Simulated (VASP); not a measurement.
# TaN in VASP: single point with PBE

Aim: the single point of TaN with PBE.

All numbers are computed with VASP 6.6.1; they aren't measurements. Logs are shortened: lines on timing, memory, paths and dates and some standing lists are left out, and cuts for length are marked.

**1. The cell of the first run**

The cell holds a slab with vacuum, 6 atoms: a = 3.123 Å, b = 3.123 Å, c = 21.858 Å, α = 90.00°, β = 90.00°, γ = 90.00°.

**2. Single point, PBE**

INCAR

```
SYSTEM = TaN
PREC = Accurate ; ENCUT = 520
EDIFF = 1E-6 ; ISMEAR = 1
SIGMA = 0.1 ; LREAL = .FALSE.
LASPH = .TRUE. ; NELM = 120
ALGO = Normal ; ISIF = 2
LWAVE = .FALSE. ; LCHARG = .FALSE.
LDIPOL = .TRUE. ; IDIPOL = 3
DIPOL = 0.5 0.5 0.377 ; GGA = PE
NBANDS = 33 ; GGA_COMPAT = .FALSE.
NELMDL = -8
```

KPOINTS

```
regular mesh
0
G
  12 12 1
  0 0 0
```

POSCAR

```
TaN
1.0
    3.1228099924      0.0000000000      0.0000000000
    0.0000000000      3.1228099924      0.0000000000
    0.0000000000      0.0000000000     21.8583141267
Ta N
3 3
Direct
    0.0000000000      0.0000000000      0.2744950944
    0.5000000000      0.5000000000      0.3715982095
    1.0000000000      1.0000000000      0.4862444667
    0.5000000000      0.5000000000      0.2744950944
    0.0000000000      1.0000000000      0.3789847971
    0.5000000000      0.5000000000      0.4732734334
```

Potentials or basis: VASP PAW PBE potentials, release 64 (Ta_pv, N).

Run with:

```
cat potpaw_PBE.64/Ta_pv/POTCAR potpaw_PBE.64/N/POTCAR > POTCAR
mpirun -np 1 vasp_std > vasp.out
```

OUTCAR:

```text
SYSTEM = TaN
   PREC = Accurate
   ENCUT = 520
   EDIFF = 1E-6
   ISMEAR = 1
   LREAL = .FALSE.
   LASPH = .TRUE.
   NELM = 120
   ISIF = 2
   GGA = PE
   NELMDL = -8

 ion  position               nearest neighbor table
   1  0.000  0.000  0.274-   4 2.21   4 2.21   4 2.21   4 2.21   5 2.28   2 3.06   2 3.06   2 3.06
                             2 3.06
   2  0.500  0.500  0.372-   4 2.12   5 2.21   5 2.21   5 2.21   5 2.21   6 2.22   1 3.06   1 3.06
                             1 3.06   1 3.06   3 3.34   3 3.34   3 3.34   3 3.34
   3  0.000  0.000  0.486-   6 2.23   6 2.23   6 2.23   6 2.23   5 2.34   2 3.34   2 3.34   2 3.34
                             2 3.34
   4  0.500  0.500  0.274-   2 2.12   1 2.21   1 2.21   1 2.21   1 2.21
   5  0.000  0.000  0.379-   2 2.21   2 2.21   2 2.21   2 2.21   1 2.28   3 2.34
   6  0.500  0.500  0.473-   2 2.22   3 2.23   3 2.23   3 2.23   3 2.23

  LATTYP: Found a simple tetragonal cell.
 ALAT       =     3.1228099924
 C/A-ratio  =     6.9995658333

  Lattice vectors:

 A1 = (   3.1228099924,   0.0000000000,   0.0000000000)
 A2 = (   0.0000000000,   3.1228099924,   0.0000000000)
 A3 = (   0.0000000000,   0.0000000000,  21.8583141267)

Analysis of symmetry for initial positions (statically):
=====================================================================
 Subroutine PRICEL returns:
 Original cell was already a primitive cell.

 Routine SETGRP: Setting up the symmetry group for a
 simple tetragonal supercell.

 Subroutine GETGRP returns: Found  8 space group operations
 (whereof  8 operations were pure point group operations)
 out of a pool of 16 trial point group operations.

The static configuration has the point symmetry C_4v.

Analysis of symmetry for dynamics (positions and initial velocities):
=====================================================================
 Subroutine PRICEL returns:
 Original cell was already a primitive cell.

 Routine SETGRP: Setting up the symmetry group for a
 simple tetragonal supercell.

 Subroutine GETGRP returns: Found  8 space group operations
 (whereof  8 operations were pure point group operations)
 out of a pool of 16 trial point group operations.

The dynamic configuration has the point symmetry C_4v.

 Subroutine INISYM returns: Found  8 space group operations
 (whereof  8 operations are pure point group operations),
 and found     1 'primitive' translations

----------------------------------------------------------------------------------------

                                     Primitive cell

  volume of cell :     213.1610

  direct lattice vectors                    reciprocal lattice vectors
     3.122809992  0.000000000  0.000000000     0.320224414  0.000000000  0.000000000
     0.000000000  3.122809992  0.000000000     0.000000000  0.320224414  0.000000000
     0.000000000  0.000000000 21.858314127     0.000000000  0.000000000  0.045749182

  length of vectors
     3.122809992  3.122809992 21.858314127     0.320224414  0.320224414  0.045749182

  position of ions in fractional coordinates (direct lattice)
     0.000000000  0.000000000  0.274495094
     0.500000000  0.500000000  0.371598210
     0.000000000  0.000000000  0.486244467
     0.500000000  0.500000000  0.274495094
     0.000000000  0.000000000  0.378984797
     0.500000000  0.500000000  0.473273433

  ion indices of the primitive-cell ions
   primitive index   ion index
                 1           1
                 2           2
                 3           3
                 4           4
                 5           5
                 6           6

----------------------------------------------------------------------------------------

 KPOINTS: regular mesh

Automatic generation of k-mesh.
 Grid dimensions read from file:
 generate k-points for:   12   12    1

 Generating k-lattice:

  Cartesian coordinates                     Fractional coordinates (reciprocal lattice)
     0.026685368  0.000000000  0.000000000     0.083333333  0.000000000  0.000000000
     0.000000000  0.026685368  0.000000000     0.000000000  0.083333333  0.000000000
     0.000000000  0.000000000  0.045749182     0.000000000  0.000000000  1.000000000

  Length of vectors
     0.026685368  0.026685368  0.045749182

  Shift w.r.t. Gamma in fractional coordinates (k-lattice)
     0.000000000  0.000000000  0.000000000

 Subroutine IBZKPT returns following result:
 ===========================================

 Found     28 irreducible k-points:

 Following reciprocal coordinates:
            Coordinates               Weight
  0.000000  0.000000  0.000000      1.000000
  0.083333  0.000000  0.000000      4.000000
  0.166667  0.000000  0.000000      4.000000
  0.250000  0.000000  0.000000      4.000000
  0.333333  0.000000  0.000000      4.000000
  0.416667  0.000000  0.000000      4.000000
[... 16 lines left out ...]
  0.333333  0.333333  0.000000      4.000000
  0.416667  0.333333  0.000000      8.000000
 [... further k-points ...]
   k-points           NKPTS =     28   k-points in BZ     NKDIM =     28   number of bands    NBANDS=     33
   number of dos      NEDOS =    301   number of ions     NIONS =      6
   total plane-waves  NPLWV =  96768
   dimension x,y,z NGX =    24 NGY =   24 NGZ =  168
   dimension x,y,z NGXF=    48 NGYF=   48 NGZF=  336
   ions per type =               3   3
   NGX,Y,Z   is equivalent  to a cutoff of  12.78, 12.78, 12.78 a.u.
   NGXF,Y,Z  is equivalent  to a cutoff of  25.55, 25.55, 25.55 a.u.
 SYSTEM =  TaN
   PREC   = accura    normal or accurate (medium, high low for compatibility)
   ISTART =      0    job   : 0-new  1-cont  2-samecut
   ICHARG =      2    charge: 1-file 2-atom 10-const
   ISPIN  =      1    spin polarized calculation?
   LNONCOLLINEAR =      F non collinear calculations
   LSORBIT =      F    spin-orbit coupling
   LASPH  =      T    aspherical Exc in radial PAW
   ENCUT  =  520.0 eV  38.22 Ry    6.18 a.u.   5.81  5.81 40.64*2*pi/ulx,y,z
   NELM   =    120;   NELMIN=  2; NELMDL= -8     # of ELM steps
   EDIFF  = 0.1E-05   stopping-criterion for ELM
   LREAL  =      F    real-space projection
   EDIFFG = 0.1E-04   stopping-criterion for IOM
   NSW    =      0    number of steps for IOM
   IBRION =     -1    ionic relax: 0-MD 1-quasi-New 2-CG
   NFREE  =      0    steps in history (QN), initial steepest desc. (CG)
   ISIF   =      2    stress and relaxation
   ISYM   =      2    0-nonsym 1-usesym 2-fastsym
   POTIM  = 0.5000    time-step for ionic-motion
   TEBEG  =    0.0;   TEEND  =   0.0 temperature during run
   PSTRESS=    0.0 pullay stress
   NELECT =      48.0000    total number of electrons
   NUPDOWN=      -1.0000    fix difference up-down
   EMIN   =  10.00;   EMAX   =-10.00  energy-range for DOS
   EFERMI =   0.00;   METHOD = LEGACY
   ISMEAR =     1;   SIGMA  =   0.10  broadening in eV -4-tet -1-fermi 0-gaus
   EFERMI_NEDOS =   21; number of points for ismear=-14 and -15
   IALGO  =     38    algorithm
   IMIX   =      4    mixing-type and parameters
     AMIX     =   0.40;   BMIX     =  1.00
     AMIX_MAG =   1.60;   BMIX_MAG =  1.00
  volume/ion in A,a.u.               =      35.53       239.75
  Fermi-wavevector in a.u.,A,eV,Ry     =   0.995985  1.882138 13.496781  0.991985
  Thomas-Fermi vector in A             =   2.128042
   LORBIT       =      0    0 simple, 1 ext, 2 COOP (PROOUT), +10 PAW based schemes
   GGA     = PE    functional components
   LHFCALC =     F    Hartree Fock is set to
   AEXX    =    0.0000 exact exchange contribution
   IVDW    =     0    specifies the selected vdW correction
   LEPSILON=     F    determine dielectric tensor
   LRPA    =     F    only Hartree local field effects (RPA)
 non-spin polarized calculation
 Methfessel and Paxton  Order N= 1 SIGMA  =   0.10
  energy-cutoff  :      520.00
  volume of cell :      213.16
 maximum number of plane-waves:      5808
 NGX is ok and might be reduce to    24
   NGX = 11   NGY = 11   NGZ = 81

 dipolmoment           0.000000      0.000000     -0.004051 electrons x Angstroem

 number of electron      48.0000001 magnetization

 dipolmoment           0.000000      0.000000      0.042281 electrons x Angstroem

 Free energy of the ion-electron system (eV)
  ---------------------------------------------------
  ext. energy  EPLUGINS =         0.00000000
  ---------------------------------------------------
  free energy    TOTEN  =       -62.97394073 eV

  energy without entropy =      -62.97329832  energy(sigma->0) =      -62.97372659

 E-fermi :   0.1060     XC(G=0):  -5.1402

 val. band max:        0.0935879511   @ k =   0.0833   0.0833   0.0000
 cond. band min:       0.1590062141   @ k =   0.3333   0.1667   0.0000
 fundamental gap:      0.0654182630
 Fermi energy:         0.1059690131

 k-point     1 :       0.0000    0.0000    0.0000
  band No.  band energies     occupation
      1     -35.9751      2.00000
      2     -35.8074      2.00000
      3     -35.6691      2.00000
      4     -35.6691      2.00000
      5     -35.5271      2.00000
      6     -35.5013      2.00000
[... 25 lines left out ...]
     32       1.8558     -0.00000
     33       1.9430     -0.00000

 k-point     2 :       0.0833    0.0000    0.0000
  band No.  band energies     occupation
      1     -35.9699      2.00000
      2     -35.8186      2.00000
      3     -35.6956      2.00000
      4     -35.6629      2.00000
      5     -35.5528      2.00000
      6     -35.4988      2.00000
[... 25 lines left out ...]
     32       2.3667      0.00000
     33       2.4517      0.00000
[... 754 lines left out ...]
     32       3.1970      0.00000
     33       3.2807      0.00000

 k-point    24 :       0.4167    0.3333    0.0000
  band No.  band energies     occupation
      1     -36.0398      2.00000
      2     -35.9929      2.00000
      3     -35.8631      2.00000
      4     -35.7825      2.00000
      5     -35.7474      2.00000
      6     -35.7390      2.00000
[... 25 lines left out ...]
     32       3.5829      0.00000
     33       3.9050      0.00000

 [... further k-points ...]

------------------------ aborting loop because EDIFF is reached ----------------------------------------

 vacuum level on the upper side and lower side of the slab       (xc-potential included)         0.230        -0.528

  FORCE on cell =-STRESS in cart. coord.  units (eV):
  Direction    XX          YY          ZZ          XY          YZ          ZX
  --------------------------------------------------------------------------------------
  -------------------------------------------------------------------------------------
  Total      -10.3334311    -10.3334311      0.2969406      0.0000000      0.0000000      0.0000000
  in kB      -77.6689347    -77.6689347      2.2318882      0.0000000      0.0000000      0.0000000
  external PRESSURE =     -51.0353271 kB  Pullay stress =       0.0000000 kB

 VOLUME and BASIS-vectors are now :
 -----------------------------------------------------------------------------
  energy-cutoff  :      520.00
  volume of cell :      213.16
      direct lattice vectors                 reciprocal lattice vectors
     3.122809992  0.000000000  0.000000000     0.320224414  0.000000000  0.000000000
     0.000000000  3.122809992  0.000000000     0.000000000  0.320224414  0.000000000
     0.000000000  0.000000000 21.858314127     0.000000000  0.000000000  0.045749182

 POSITION                                       TOTAL-FORCE (eV/Angst)
 -----------------------------------------------------------------------------------
      0.00000      0.00000      6.00000         0.000000      0.000000      1.934141
      1.56140      1.56140      8.12251        -0.000000     -0.000000      0.439388
      0.00000      0.00000     10.62848         0.000000      0.000000     -2.230325
      1.56140      1.56140      6.00000         0.000000     -0.000000     -2.635760
      0.00000      0.00000      8.28397         0.000000      0.000000      0.528045
      1.56140      1.56140     10.34496         0.000000      0.000000      1.964511
 -----------------------------------------------------------------------------------
    total drift:                                0.000000     -0.000000      0.000250

  FREE ENERGIE OF THE ION-ELECTRON SYSTEM (eV)
  ---------------------------------------------------
  free  energy   TOTEN  =       -62.9739407291 eV

  energy  without entropy=      -62.9732983176  energy(sigma->0) =      -62.97372659

 vacuum level on the upper side and lower side of the slab         4.290         3.516
```

Wall time 11 min (1 thread of Intel Xeon 8259CL, shared host); peak memory 0.4 GiB.

What came out:

```yaml
Free_energy: -62.9739 eV
Largest_force: 2.636 eV/Å
Band_gap_on_the_k_mesh: zero (bands 24 and 25 overlap by 2.08 eV)
```

Forces in eV/Å, atoms in the order of the input:
```
Ta   0.000  0.000  1.934
Ta   0.000  0.000  0.439
Ta   0.000  0.000 -2.230
N    0.000  0.000 -2.636
N    0.000  0.000  0.528
N    0.000  0.000  1.965
```

Levels at points of the mesh, in eV from the Fermi level:
```
           k point  band 22  band 23  band 24  band 25  band 26  band 27
(0.00, 0.00, 0.00)    -3.01    -3.01    -2.26    -0.98    -0.06    -0.06
(0.50, 0.00, 0.00)     0.41     0.68     1.10     1.24     1.54     1.56
(0.50, 0.50, 0.00)    -2.49    -2.49    -0.47    -0.47     1.28     2.12
```

Caveat: spin-orbit coupling is left out, which moves the levels of the heavy elements.

The gap in the log of VASP goes by the Fermi energy; the results here count the filled bands.